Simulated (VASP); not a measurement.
# CdF2 (Fm-3m) in VASP: further runs

The runs below take CdF2 through single point, with HF, r2SCAN.

Program: VASP 6.6.1. These are calculated values, not measurements. Logs are shortened: lines on timing, memory, paths and dates and some standing lists are left out, and cuts for length are marked.

## Step 1: The cell of the first run

The structure is cubic, space group Fm-3m (No. 225). Conventional cell: a = 5.365 Å, b = 5.365 Å, c = 5.365 Å, α = 90.00°, β = 90.00°, γ = 90.00°. Cd (site symmetry m-3m) has 8 F at 2.32 Å within 3.1 Å. F (site symmetry -43m) has 4 Cd at 2.32 Å and 6 F at 2.68 Å within 3.1 Å.

## Step 2: Single point, HF

POSCAR reads:

```
CdF2
1.0
    0.0000000000      2.6825809941      2.6825809941
    2.6825809941      0.0000000000      2.6825809941
    2.6825809941      2.6825809941      0.0000000000
Cd F
1 2
Direct
    0.0000000000      0.0000000000      0.0000000000
    0.2500000000      0.2500000000      0.2500000000
    0.7500000000      0.7500000000      0.7500000000
```

INCAR.step1 reads:

```
PREC = Accurate
ENCUT = 520
EDIFF = 1E-5
ISMEAR = 0
SIGMA = 0.01
LREAL = F
LASPH = T
NELM = 120
ALGO = Normal
ISIF = 2
LWAVE = T
GGA = PE
NBANDS = 24
GGA_COMPAT = F
```

INCAR.step2 reads:

```
PREC = Accurate
ENCUT = 520
EDIFF = 1E-6
ISMEAR = 0
SIGMA = 0.01
LREAL = F
LASPH = T
NELM = 120
ALGO = Normal
ISIF = 2
LWAVE = F
LCHARG = T
GGA = PE
LHFCALC = T
AEXX = 1.0
ALDAC = 0.0
AGGAC = 0.0
PRECFOCK = Normal
LELF = T
LVHAR = T
ISTART = 1
NBANDS = 24
GGA_COMPAT = F
```

KPOINTS reads:

```
Automatic mesh
0
Gamma
  4 4 4
```

Potentials or basis: VASP PAW PBE potentials, release 64 (Cd_sv_GW, F).

Started as:

```console
> cat potpaw_PBE.64/Cd_sv_GW/POTCAR potpaw_PBE.64/F/POTCAR > POTCAR
> cp INCAR.step1 INCAR
> mpirun -np 1 vasp_std > vasp.out
> cp INCAR.step2 INCAR
> mpirun -np 1 vasp_std > vasp.out
```

OUTCAR:

```text
PREC = Accurate
   ENCUT = 520
   EDIFF = 1E-6
   ISMEAR = 0
   LREAL = F
   LASPH = T
   NELM = 120
   ISIF = 2
   GGA = PE
   LHFCALC = T
   AEXX = 1.0
   PRECFOCK = Normal
   ISTART = 1

 ion  position               nearest neighbor table
   1  0.000  0.000  0.000-
   2  0.250  0.250  0.250-
   3  0.750  0.750  0.750-

  LATTYP: Found a face centered cubic cell.
 ALAT       =     5.3651619882

  Lattice vectors:

 A1 = (   0.0000000000,   2.6825809941,   2.6825809941)
 A2 = (   2.6825809941,   0.0000000000,   2.6825809941)
 A3 = (   2.6825809941,   2.6825809941,   0.0000000000)

Analysis of symmetry for initial positions (statically):
=====================================================================
 Subroutine PRICEL returns:
 Original cell was already a primitive cell.

 Routine SETGRP: Setting up the symmetry group for a
 face centered cubic supercell.

 Subroutine GETGRP returns: Found 48 space group operations
 (whereof 48 operations were pure point group operations)
 out of a pool of 48 trial point group operations.

The static configuration has the point symmetry O_h .

Analysis of symmetry for dynamics (positions and initial velocities):
=====================================================================
 Subroutine PRICEL returns:
 Original cell was already a primitive cell.

 Routine SETGRP: Setting up the symmetry group for a
 face centered cubic supercell.

 Subroutine GETGRP returns: Found 48 space group operations
 (whereof 48 operations were pure point group operations)
 out of a pool of 48 trial point group operations.

The dynamic configuration has the point symmetry O_h .

 Subroutine INISYM returns: Found 48 space group operations
 (whereof 48 operations are pure point group operations),
 and found     1 'primitive' translations

----------------------------------------------------------------------------------------
[... 73 lines left out ...]
   LNONCOLLINEAR =      F non collinear calculations
   LSORBIT =      F    spin-orbit coupling
   LASPH  =      T    aspherical Exc in radial PAW
   ENCUT  =  520.0 eV  38.22 Ry    6.18 a.u.   7.05  7.05  7.05*2*pi/ulx,y,z
   NELM   =    120;   NELMIN=  2; NELMDL=  0     # of ELM steps
   EDIFF  = 0.1E-05   stopping-criterion for ELM
   LREAL  =      F    real-space projection
   EDIFFG = 0.1E-04   stopping-criterion for IOM
   NSW    =      0    number of steps for IOM
   IBRION =     -1    ionic relax: 0-MD 1-quasi-New 2-CG
   NFREE  =      0    steps in history (QN), initial steepest desc. (CG)
   ISIF   =      2    stress and relaxation
   ISYM   =      3    0-nonsym 1-usesym 2-fastsym
   POTIM  = 0.5000    time-step for ionic-motion
   TEBEG  =    0.0;   TEEND  =   0.0 temperature during run
   PSTRESS=    0.0 pullay stress
   NELECT =      34.0000    total number of electrons
   NUPDOWN=      -1.0000    fix difference up-down
   EMIN   =  10.00;   EMAX   =-10.00  energy-range for DOS
   EFERMI =   0.00;   METHOD = LEGACY
   ISMEAR =     0;   SIGMA  =   0.01  broadening in eV -4-tet -1-fermi 0-gaus
   EFERMI_NEDOS =   21; number of points for ismear=-14 and -15
   IALGO  =     38    algorithm
   IMIX   =      1    mixing-type and parameters
     AMIX     =   0.40;   BMIX     =  1.00
     AMIX_MAG =   1.60;   BMIX_MAG =  1.00
  volume/ion in A,a.u.               =      12.87        86.85
  Fermi-wavevector in a.u.,A,eV,Ry     =   1.569176  2.965312 33.501802  2.462313
  Thomas-Fermi vector in A             =   2.671097
   LORBIT       =      0    0 simple, 1 ext, 2 COOP (PROOUT), +10 PAW based schemes
   GGA     = PE    functional components
   LHFCALC =     T    Hartree Fock is set to
   PRECFOCK=normal    Normal, Fast or Accurate (Low or Medium for compatibility)
   ENCUT4O =  -1.0   cutoff for four orbital integrals eV
   NKREDX  =     1    reduce k-point grid by
   NKREDY  =     1    reduce k-point grid by
   NKREDZ  =     1    reduce k-point grid by
   AEXX    =    1.0000 exact exchange contribution
   HFSCREEN=    0.0000 screening length (either q_TF or 0.3 A-1)
   HFSCREENC=   0.0000 screening length for correlation (either q_TF or 0.3 A-1)
   ENCUTFOCK=  -1.0 apply spherical cutoff to Coloumb kernel
   IVDW    =     0    specifies the selected vdW correction
   LEPSILON=     F    determine dielectric tensor
   LRPA    =     F    only Hartree local field effects (RPA)
 non-spin polarized calculation
 Gauss-broadening in eV      SIGMA  =   0.01
  energy-cutoff  :      520.00
  volume of cell :       38.61
 maximum number of plane-waves:      1056
  NGX = 24; NGY = 24; NGZ = 24

 number of electron      33.9999986 magnetization

 Free energy of the ion-electron system (eV)
  ---------------------------------------------------
  ext. energy  EPLUGINS =         0.00000000
  ---------------------------------------------------
  free energy    TOTEN  =       -26.89471246 eV

  energy without entropy =      -26.89471246  energy(sigma->0) =      -26.89471246

 E-fermi :  -5.9586     XC(G=0):   0.0000

 val. band max:       -6.1678069105   @ k =  -0.2500   0.5000   0.2500
 cond. band min:       9.1977766045   @ k =   0.0000   0.0000   0.0000
 fundamental gap:     15.3655835150
 Fermi energy:        -5.9585540008

 k-point     1 :       0.0000    0.0000    0.0000
  band No.  band energies     occupation
      1    -120.8155      2.00000
      2     -76.7187      2.00000
      3     -76.7187      2.00000
      4     -76.7187      2.00000
      5     -33.4483      2.00000
      6     -32.1934      2.00000
[... 205 lines left out ...]
     23      25.7013      0.00000
     24      28.1850      0.00000

------------------------ aborting loop because EDIFF is reached ----------------------------------------

  FORCE on cell =-STRESS in cart. coord.  units (eV):
  Direction    XX          YY          ZZ          XY          YZ          ZX
  --------------------------------------------------------------------------------------
  -------------------------------------------------------------------------------------
  Total        0.9023542      0.9023542      0.9023542     -0.0000000     -0.0000000      0.0000000
  in kB       37.4454558     37.4454558     37.4454558     -0.0000000     -0.0000000      0.0000000
  external PRESSURE =      37.4454558 kB  Pullay stress =       0.0000000 kB

 VOLUME and BASIS-vectors are now :
 -----------------------------------------------------------------------------
  energy-cutoff  :      520.00
  volume of cell :       38.61
      direct lattice vectors                 reciprocal lattice vectors
     0.000000000  2.682580994  2.682580994    -0.186387662  0.186387662  0.186387662
     2.682580994  0.000000000  2.682580994     0.186387662 -0.186387662  0.186387662
     2.682580994  2.682580994  0.000000000     0.186387662  0.186387662 -0.186387662

 POSITION                                       TOTAL-FORCE (eV/Angst)
 -----------------------------------------------------------------------------------
      0.00000      0.00000      0.00000         0.000000      0.000000     -0.000000
      1.34129      1.34129      1.34129        -0.000000     -0.000000     -0.000000
      4.02387      4.02387      4.02387        -0.000000      0.000000      0.000000
 -----------------------------------------------------------------------------------
    total drift:                                0.000000     -0.000001     -0.000000

  FREE ENERGIE OF THE ION-ELECTRON SYSTEM (eV)
  ---------------------------------------------------
  free  energy   TOTEN  =       -26.8947124641 eV

  energy  without entropy=      -26.8947124641  energy(sigma->0) =      -26.89471246
```

OUTCAR.step1:

```text
PREC = Accurate
   ENCUT = 520
   EDIFF = 1E-5
   ISMEAR = 0
   LREAL = F
[... 422 lines left out ...]
      0.00000      0.00000      0.00000         0.000000     -0.000000     -0.000000
      1.34129      1.34129      1.34129        -0.000000     -0.000000     -0.000000
      4.02387      4.02387      4.02387         0.000000      0.000000      0.000000
 -----------------------------------------------------------------------------------
    total drift:                                0.000000     -0.000000      0.000000

  FREE ENERGIE OF THE ION-ELECTRON SYSTEM (eV)
  ---------------------------------------------------
  free  energy   TOTEN  =       -10.9487632345 eV

  energy  without entropy=      -10.9487632345  energy(sigma->0) =      -10.94876323
```

Run time: 12 min. Hardware: 1 thread of Intel Xeon 6975P-C (Granite Rapids), shared host; peak memory 0.18 GiB.

What came out:

| Property | Result |
| --- | --- |
| Free energy | -26.8947 eV |
| Pressure | 3.7 GPa |
| Band gap on the k mesh | 15.37 eV (least direct gap 16.09 eV) |

Caveat: the k points lie up to 0.51 Å⁻¹ apart; the PAW data sets were made with another functional, which shifts forces and pressure a little. A k mesh can miss the band edges.

## Step 3: Single point, r2SCAN

POSCAR is that of step 2.

INCAR.step1 reads:

```
PREC = Accurate ; ENCUT = 660
ISMEAR = 0 ; SIGMA = 0.01
LREAL = False ; LASPH = True
NELM = 120 ; NBANDS = 20
GGA = PE ; ALGO = Normal
EDIFF = 1E-5 ; LWAVE = True
LCHARG = False ; GGA_COMPAT = False
```

INCAR.step2 reads:

```
PREC = Accurate ; ENCUT = 660
EDIFF = 1E-6 ; ISMEAR = 0
SIGMA = 0.01 ; LREAL = False
LASPH = True ; NELM = 120
ALGO = Normal ; ISIF = 2
LWAVE = False ; LCHARG = False
METAGGA = R2SCAN ; LMIXTAU = True
NBANDS = 20 ; ISTART = 1
GGA_COMPAT = False
```

KPOINTS reads:

```
Automatic mesh
0
Gamma
  6 6 6
```

Potentials or basis: VASP PAW PBE potentials, release 64 (Cd, F).

Started as:

```console
> cat potpaw_PBE.64/Cd/POTCAR potpaw_PBE.64/F/POTCAR > POTCAR
> cp INCAR.step1 INCAR
> mpirun -np 1 vasp_std > vasp.out
> cp INCAR.step2 INCAR
> mpirun -np 1 vasp_std > vasp.out
```

OUTCAR:

```text
PREC = Accurate
   ENCUT = 660
   EDIFF = 1E-6
   ISMEAR = 0
   LREAL = False
   LASPH = True
   NELM = 120
   ISIF = 2
   METAGGA = R2SCAN
   ISTART = 1

 ion  position               nearest neighbor table
   1  0.000  0.000  0.000-   3 2.32   3 2.32   2 2.32   2 2.32   3 2.32   2 2.32   3 2.32   2 2.32

   2  0.250  0.250  0.250-   1 2.32   1 2.32   1 2.32   1 2.32
   3  0.750  0.750  0.750-   1 2.32   1 2.32   1 2.32   1 2.32
[... 553 lines left out ...]

  FORCE on cell =-STRESS in cart. coord.  units (eV):
  Direction    XX          YY          ZZ          XY          YZ          ZX
  --------------------------------------------------------------------------------------
  -------------------------------------------------------------------------------------
  Total        0.5586501      0.5586501      0.5586501      0.0000000      0.0000000      0.0000000
  in kB       23.1825905     23.1825905     23.1825905      0.0000000      0.0000000      0.0000000
  external PRESSURE =      23.1825905 kB  Pullay stress =       0.0000000 kB

 VOLUME and BASIS-vectors are now :
 -----------------------------------------------------------------------------
  energy-cutoff  :      660.00
  volume of cell :       38.61
      direct lattice vectors                 reciprocal lattice vectors
     0.000000000  2.682580994  2.682580994    -0.186387662  0.186387662  0.186387662
     2.682580994  0.000000000  2.682580994     0.186387662 -0.186387662  0.186387662
     2.682580994  2.682580994  0.000000000     0.186387662  0.186387662 -0.186387662

 POSITION                                       TOTAL-FORCE (eV/Angst)
 -----------------------------------------------------------------------------------
      0.00000      0.00000      0.00000         0.000000      0.000000      0.000000
      1.34129      1.34129      1.34129         0.000000     -0.000000     -0.000000
      4.02387      4.02387      4.02387        -0.000000      0.000000      0.000000
 -----------------------------------------------------------------------------------
    total drift:                                0.000000     -0.000000      0.000000

  FREE ENERGIE OF THE ION-ELECTRON SYSTEM (eV)
  ---------------------------------------------------
  free  energy   TOTEN  =       -33.7215297656 eV

  energy  without entropy=      -33.7215297656  energy(sigma->0) =      -33.72152977
```

It took 3.1 min on 1 thread of Intel Xeon 8259CL, shared host; peak memory 0.16 GiB.

Results:

- Free energy: -33.7215 eV
- Pressure: 2.3 GPa
- Band gap on the k mesh: 3.82 eV (least direct gap 4.29 eV)

Levels at points of the mesh, in eV from the valence-band top:
```
           k point  band 11  band 12  band 13  band 14  band 15  band 16
(0.00, 0.00, 0.00)    -0.46    -0.46    -0.46     3.82    13.70    13.70
(0.50, 0.00, 0.00)    -1.88    -0.37    -0.37     8.11     9.76    15.74
(0.50, 0.50, 0.00)    -0.52    -0.07    -0.07     9.01    10.65    12.24
```

Caveat: the PAW data sets were made with another functional, which shifts forces and pressure a little.
